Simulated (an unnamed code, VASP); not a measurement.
TaBiO: VASP beside the unnamed code

```
CELL_PARAMETERS angstrom
3.19844 0.00000 0.00000
-1.59922 2.76993 0.00000
0.00000 0.00000 6.76323
ATOMIC_POSITIONS crystal
Ta 0.00000 0.00000 0.98727
Bi 0.33333 0.66667 0.34845
O 0.66667 0.33333 0.83428
```

Alike in both runs: functional PBE; k mesh 5 × 5 × 3; occupations gaussian, width 0.15 eV; no spin polarisation.

The unnamed code relaxed the structure, and its values are those at the end. VASP's run is a single point on that final structure, the one shown.

```csv
,VASP,unnamed code
version,VASP 6.6.1,unnamed code
potentials or method,"VASP PAW PBE potentials, release 64 (Ta_pv, Bi_d, O), cutoff 600 eV","scalar-relativistic, plane waves, PAW"
valence electrons in the cell,32,34
```

VASP gave:

```
gap on the k mesh at the Fermi level (eV) : none
pressure (GPa)                            : 0.5
rms of the force components (eV/Å)        : 0.022
```

Problem. Estimate the unnamed code's values.

Solution. gap on the k mesh at the Fermi level (eV): none; pressure (GPa): 0.3; rms of the force components (eV/Å): 0.009.

A gap of «none» marks a metal or a gap that the smearing closes. VASP's potentials hold 32 valence electrons a cell and the unnamed code's 34, so a difference there can come from the potentials and not from the codes.

The k mesh is coarse, so the values compare programs but aren't converged. Neither program's run includes spin-orbit coupling.

Run times:

|  | VASP | unnamed code |
| --- | --- | --- |
| wall time | not given | 22 s |
| run on | 1 core | 1 thread |
| processor | Intel Xeon 6975P-C (Granite Rapids) | Arm Neoverse V2 |
| launch command | `mpirun -np 1 vasp_std > vasp.out` | `dft run input.yaml --threads 1 --pin off --max-ram 2560MiB --backend cpu --events-out ev --progress --plain --runs-dir out` |

Each run was timed once on a shared host, so it is rough. The unnamed code's time covers its whole relaxation, of 10 steps. The unnamed code was a development build. These times show the scale of the cost.
